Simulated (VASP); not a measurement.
# HfH2 in VASP: single point with PBE

Aim: the single point of HfH2 with PBE.

Program: VASP 6.6.1. These are calculated values, not measurements. Logs are shortened: lines on timing, memory, paths and dates and some standing lists are left out, and cuts for length are marked.

### 1 The cell of the first run

The cell holds a slab with vacuum, 9 atoms: a = 3.400 Å, b = 3.237 Å, c = 15.770 Å, α = 90.00°, β = 90.00°, γ = 81.38°.

### 2 Single point, PBE

The input, INCAR:

```
PREC     = Accurate       # precision mode
ENCUT    = 400            # plane-wave cutoff, eV
EDIFF    = 1E-6           # SCF threshold, eV
ISMEAR   = -1             # smearing method
SIGMA    = 0.05           # smearing width, eV
LREAL    = False          # projectors in reciprocal space
LASPH    = True           # aspherical terms in the spheres
NELM     = 120            # most SCF steps
ALGO     = Normal         # electronic algorithm
ISIF     = 2              # what is computed and relaxed
LWAVE    = False          # write WAVECAR
LCHARG   = False          # write CHGCAR
GGA      = PE             # functional
NBANDS   = 28             # bands
GGA_COMPAT= False        
NELMDL   = -8
```

The input, KPOINTS:

```
regular mesh
0
Gamma
  4 5 1
```

The input, POSCAR:

```
HfH2
1.0
    3.4004640000      0.0000000000      0.0000000000
    0.4849690000      3.2006760000      0.0000000000
    0.0000000000      0.0000000000     15.7702680000
H Hf
6 3
Direct
    0.6313456829      0.0338634713      0.1282963612
    0.0762461980      0.4909500368      0.2648920107
    0.5226707641      0.9700638240      0.4215737488
    0.0623216479      0.6044107557      0.1221416148
    0.5815551510      0.1210853582      0.2716572096
    0.0981219444      0.6489051063      0.4216764103
    0.0634968630      0.0815912014      0.0357725690
    0.6070248537      0.5772942966      0.2008838404
    0.0216451934      0.0952623758      0.3597027647
```

Potentials or basis: VASP PAW PBE potentials, release 64 (H, Hf_pv).

The run is started by

```console
$ cat potpaw_PBE.64/H/POTCAR potpaw_PBE.64/Hf_pv/POTCAR > POTCAR
$ mpirun -np 1 vasp_std > vasp.out
```

OUTCAR:

```text
PREC = Accurate
   ENCUT = 400
   EDIFF = 1E-6
   ISMEAR = -1
   LREAL = False
   LASPH = True
   NELM = 120
   ISIF = 2
   GGA = PE
   NELMDL = -8

 ion  position               nearest neighbor table
   1  0.631  0.034  0.128-   8 1.88   8 2.09   7 2.09
   2  0.076  0.491  0.265-   8 1.87   9 2.00   8 2.12
   3  0.523  0.970  0.422-   9 1.95   9 2.05
   4  0.062  0.604  0.122-   8 2.00   7 2.06   7 2.17   8 2.22
   5  0.582  0.121  0.272-   8 1.86   9 2.03   8 2.08   9 2.37
   6  0.098  0.649  0.422-   9 1.73   9 2.09
   7  0.063  0.082  0.036-   4 2.06   1 2.09   4 2.17   8 3.32   8 3.46   8 3.55   8 3.70
   8  0.607  0.577  0.201-   5 1.86   2 1.87   1 1.88   4 2.00   5 2.08   1 2.09   2 2.12   4 2.22
                             9 3.17   7 3.32   9 3.43   7 3.46   9 3.47   7 3.55   9 3.69   7 3.70
   9  0.022  0.095  0.360-   6 1.73   3 1.95   2 2.00   5 2.03   3 2.05   6 2.09   5 2.37   8 3.17
                             8 3.43   8 3.47   8 3.69

  LATTYP: Found a simple monoclinic cell.
 ALAT       =     3.2372089503
 B/A-ratio  =     4.8715632022
 C/A-ratio  =     1.0504308039
 COS(beta)  =    -0.1498108424

  Lattice vectors:

 A1 = (   0.4849690000,   3.2006760000,   0.0000000000)
 A2 = (   0.0000000000,   0.0000000000, -15.7702680000)
 A3 = (  -3.4004640000,   0.0000000000,   0.0000000000)

Analysis of symmetry for initial positions (statically):
=====================================================================
 Subroutine PRICEL returns:
 Original cell was already a primitive cell.

 Routine SETGRP: Setting up the symmetry group for a
 simple monoclinic supercell.

 Subroutine GETGRP returns: Found  1 space group operations
 (whereof  1 operations were pure point group operations)
 out of a pool of  4 trial point group operations.

The static configuration has the point symmetry C_1 .

Analysis of symmetry for dynamics (positions and initial velocities):
=====================================================================
 Subroutine PRICEL returns:
 Original cell was already a primitive cell.

 Routine SETGRP: Setting up the symmetry group for a
 simple monoclinic supercell.

 Subroutine GETGRP returns: Found  1 space group operations
 (whereof  1 operations were pure point group operations)
 out of a pool of  4 trial point group operations.

The dynamic configuration has the point symmetry C_1 .

 Subroutine INISYM returns: Found  1 space group operations
 (whereof  1 operations are pure point group operations),
 and found     1 'primitive' translations

----------------------------------------------------------------------------------------

                                     Primitive cell

  volume of cell :     171.6402

  direct lattice vectors                    reciprocal lattice vectors
     3.400464000  0.000000000  0.000000000     0.294077514 -0.044558861  0.000000000
     0.484969000  3.200676000  0.000000000     0.000000000  0.312433998  0.000000000
     0.000000000  0.000000000 15.770268000     0.000000000  0.000000000  0.063410463

  length of vectors
     3.400464000  3.237208950 15.770268000     0.297434155  0.312433998  0.063410463

  position of ions in fractional coordinates (direct lattice)
     0.631345683  0.033863471  0.128296361
     0.076246198  0.490950037  0.264892011
     0.522670764  0.970063824  0.421573749
     0.062321648  0.604410756  0.122141615
     0.581555151  0.121085358  0.271657210
     0.098121944  0.648905106  0.421676410
     0.063496863  0.081591201  0.035772569
     0.607024854  0.577294297  0.200883840
     0.021645193  0.095262376  0.359702765

  ion indices of the primitive-cell ions
   primitive index   ion index
                 1           1
                 2           2
                 3           3
                 4           4
                 5           5
                 6           6
                 7           7
                 8           8
                 9           9

----------------------------------------------------------------------------------------

 KPOINTS: regular mesh

Automatic generation of k-mesh.
 Grid dimensions read from file:
 generate k-points for:    4    5    1

 Generating k-lattice:

  Cartesian coordinates                     Fractional coordinates (reciprocal lattice)
     0.073519379 -0.011139715  0.000000000     0.250000000  0.000000000  0.000000000
     0.000000000  0.062486800  0.000000000     0.000000000  0.200000000  0.000000000
     0.000000000  0.000000000  0.063410463     0.000000000  0.000000000  1.000000000

  Length of vectors
     0.074358539  0.062486800  0.063410463

  Shift w.r.t. Gamma in fractional coordinates (k-lattice)
     0.000000000  0.000000000  0.000000000

 Subroutine IBZKPT returns following result:
 ===========================================

 Found     11 irreducible k-points:

 Following reciprocal coordinates:
            Coordinates               Weight
  0.000000  0.000000  0.000000      1.000000
  0.250000 -0.000000  0.000000      2.000000
  0.500000 -0.000000  0.000000      1.000000
  0.000000  0.200000  0.000000      2.000000
  0.250000  0.200000  0.000000      2.000000
  0.500000  0.200000  0.000000      2.000000
 -0.250000  0.200000  0.000000      2.000000
  0.000000  0.400000  0.000000      2.000000
  0.250000  0.400000  0.000000      2.000000
  0.500000  0.400000  0.000000      2.000000
 -0.250000  0.400000  0.000000      2.000000
   k-points           NKPTS =     11   k-points in BZ     NKDIM =     11   number of bands    NBANDS=     28
   number of dos      NEDOS =    301   number of ions     NIONS =      9
   total plane-waves  NPLWV =  62208
   dimension x,y,z NGX =    24 NGY =   24 NGZ =  108
   dimension x,y,z NGXF=    48 NGYF=   48 NGZF=  216
   ions per type =               6   3
   NGX,Y,Z   is equivalent  to a cutoff of  11.73, 12.33, 11.39 a.u.
   NGXF,Y,Z  is equivalent  to a cutoff of  23.47, 24.65, 22.77 a.u.
 SYSTEM =  unknown system
   PREC   = accura    normal or accurate (medium, high low for compatibility)
   ISTART =      0    job   : 0-new  1-cont  2-samecut
   ICHARG =      2    charge: 1-file 2-atom 10-const
   ISPIN  =      1    spin polarized calculation?
   LNONCOLLINEAR =      F non collinear calculations
   LSORBIT =      F    spin-orbit coupling
   LASPH  =      T    aspherical Exc in radial PAW
   ENCUT  =  400.0 eV  29.40 Ry    5.42 a.u.   5.55  5.28 25.72*2*pi/ulx,y,z
   NELM   =    120;   NELMIN=  2; NELMDL= -8     # of ELM steps
   EDIFF  = 0.1E-05   stopping-criterion for ELM
   LREAL  =      F    real-space projection
   EDIFFG = 0.1E-04   stopping-criterion for IOM
   NSW    =      0    number of steps for IOM
   IBRION =     -1    ionic relax: 0-MD 1-quasi-New 2-CG
   NFREE  =      0    steps in history (QN), initial steepest desc. (CG)
   ISIF   =      2    stress and relaxation
   ISYM   =      2    0-nonsym 1-usesym 2-fastsym
   POTIM  = 0.5000    time-step for ionic-motion
   TEBEG  =    0.0;   TEEND  =   0.0 temperature during run
   PSTRESS=    0.0 pullay stress
   NELECT =      36.0000    total number of electrons
   NUPDOWN=      -1.0000    fix difference up-down
   EMIN   =  10.00;   EMAX   =-10.00  energy-range for DOS
   EFERMI =   0.00;   METHOD = LEGACY
   ISMEAR =    -1;   SIGMA  =   0.05  broadening in eV -4-tet -1-fermi 0-gaus
   EFERMI_NEDOS =   21; number of points for ismear=-14 and -15
   IALGO  =     38    algorithm
   IMIX   =      4    mixing-type and parameters
     AMIX     =   0.40;   BMIX     =  1.00
     AMIX_MAG =   1.60;   BMIX_MAG =  1.00
  volume/ion in A,a.u.               =      19.07       128.70
  Fermi-wavevector in a.u.,A,eV,Ry     =   0.972679  1.838096 12.872521  0.946104
  Thomas-Fermi vector in A             =   2.102997
   LORBIT       =      0    0 simple, 1 ext, 2 COOP (PROOUT), +10 PAW based schemes
   GGA     = PE    functional components
   LHFCALC =     F    Hartree Fock is set to
   AEXX    =    0.0000 exact exchange contribution
   IVDW    =     0    specifies the selected vdW correction
   LEPSILON=     F    determine dielectric tensor
   LRPA    =     F    only Hartree local field effects (RPA)
 non-spin polarized calculation
  energy-cutoff  :      400.00
  volume of cell :      171.64
 maximum number of plane-waves:      3138
 NGX is ok and might be reduce to    24
   NGX = 11   NGY = 11   NGZ = 51

 number of electron      35.9999996 magnetization

 Free energy of the ion-electron system (eV)
  ---------------------------------------------------
  ext. energy  EPLUGINS =         0.00000000
  ---------------------------------------------------
  free energy    TOTEN  =       -50.38499526 eV

  energy without entropy =      -50.35635417  energy(sigma->0) =      -50.37067472

 E-fermi :   0.0980     XC(G=0):  -6.5958

 val. band max:        0.0936213835   @ k =   0.5000  -0.0000   0.0000
 cond. band min:       0.1743610704   @ k =   0.2500   0.4000   0.0000
 fundamental gap:      0.0807396870
 Fermi energy:         0.0979550122

 k-point     1 :       0.0000    0.0000    0.0000
  band No.  band energies     occupation
      1     -31.7275      2.00000
      2     -31.4299      2.00000
      3     -31.2753      2.00000
      4     -31.2196      2.00000
      5     -30.8372      2.00000
      6     -30.8016      2.00000
[... 20 lines left out ...]
     27       3.7126      0.00000
     28       3.9985      0.00000

 k-point     2 :       0.2500   -0.0000    0.0000
  band No.  band energies     occupation
      1     -31.7137      2.00000
      2     -31.5347      2.00000
      3     -31.2711      2.00000
      4     -31.2028      2.00000
      5     -30.9464      2.00000
      6     -30.8929      2.00000
[... 271 lines left out ...]
 k-point    11 :      -0.2500    0.4000    0.0000
  band No.  band energies     occupation
      1     -31.6734      2.00000
      2     -31.5787      2.00000
      3     -31.5057      2.00000
      4     -31.1639      2.00000
      5     -31.0896      2.00000
      6     -31.0183      2.00000
[... 20 lines left out ...]
     27       4.4946      0.00000
     28       5.6428      0.00000

------------------------ aborting loop because EDIFF is reached ----------------------------------------

  FORCE on cell =-STRESS in cart. coord.  units (eV):
  Direction    XX          YY          ZZ          XY          YZ          ZX
  --------------------------------------------------------------------------------------
  -------------------------------------------------------------------------------------
  Total       -6.6937359      0.2907839     -0.1810877     -1.2459243     -4.6952209      1.1329193
  in kB      -62.4827572      2.7143262     -1.6903653    -11.6300950    -43.8275955     10.5752485
  external PRESSURE =     -20.4862654 kB  Pullay stress =       0.0000000 kB

 VOLUME and BASIS-vectors are now :
 -----------------------------------------------------------------------------
  energy-cutoff  :      400.00
  volume of cell :      171.64
      direct lattice vectors                 reciprocal lattice vectors
     3.400464000  0.000000000  0.000000000     0.294077514 -0.044558861  0.000000000
     0.484969000  3.200676000  0.000000000     0.000000000  0.312433998  0.000000000
     0.000000000  0.000000000 15.770268000     0.000000000  0.000000000  0.063410463

 POSITION                                       TOTAL-FORCE (eV/Angst)
 -----------------------------------------------------------------------------------
      2.16329      0.10839      2.02327        -0.189516      1.306867     -1.003015
      0.49737      1.57137      4.17742         0.606273      0.856068      0.278279
      2.24777      3.10486      6.64833         0.527004      0.568462     -0.161459
      0.50504      1.93452      1.92621         0.466826     -0.438127     -0.452127
      2.03628      0.38755      4.28411        -0.222438     -1.093579      0.542521
      0.64836      2.07694      6.64995        -0.351621     -2.404710      0.781824
      0.25549      0.26115      0.56414         0.105930      0.027649      1.276742
      2.34414      1.84773      3.16799        -1.260593     -0.054684     -0.773557
      0.11980      0.30490      5.67261         0.318136      1.232054     -0.489210
 -----------------------------------------------------------------------------------
    total drift:                                0.000493     -0.000270     -0.000306

  FREE ENERGIE OF THE ION-ELECTRON SYSTEM (eV)
  ---------------------------------------------------
  free  energy   TOTEN  =       -50.3849952618 eV

  energy  without entropy=      -50.3563541698  energy(sigma->0) =      -50.37067472
```

Wall time 70 s (1 thread of Intel Xeon 8481C, shared host); peak memory 0.23 GiB.

Results:

```yaml
Free_energy: -50.3850 eV
Largest_force: 2.553 eV/Å
Band_gap_on_the_k_mesh: zero (filled and empty bands overlap)
```

Forces in eV/Å, atoms in the order of the input:
```
H   -0.190  1.307 -1.003
H    0.606  0.856  0.278
H    0.527  0.568 -0.161
H    0.467 -0.438 -0.452
H   -0.222 -1.094  0.543
H   -0.352 -2.405  0.782
Hf   0.106  0.028  1.277
Hf  -1.261 -0.055 -0.774
Hf   0.318  1.232 -0.489
```

Caveat: the k points lie up to 0.47 Å⁻¹ apart; there is no dipole correction, which matters where the two faces differ; spin-orbit coupling is left out, which moves the levels of the heavy elements.

The gap in the log of VASP goes by the Fermi energy; the results here count the filled bands.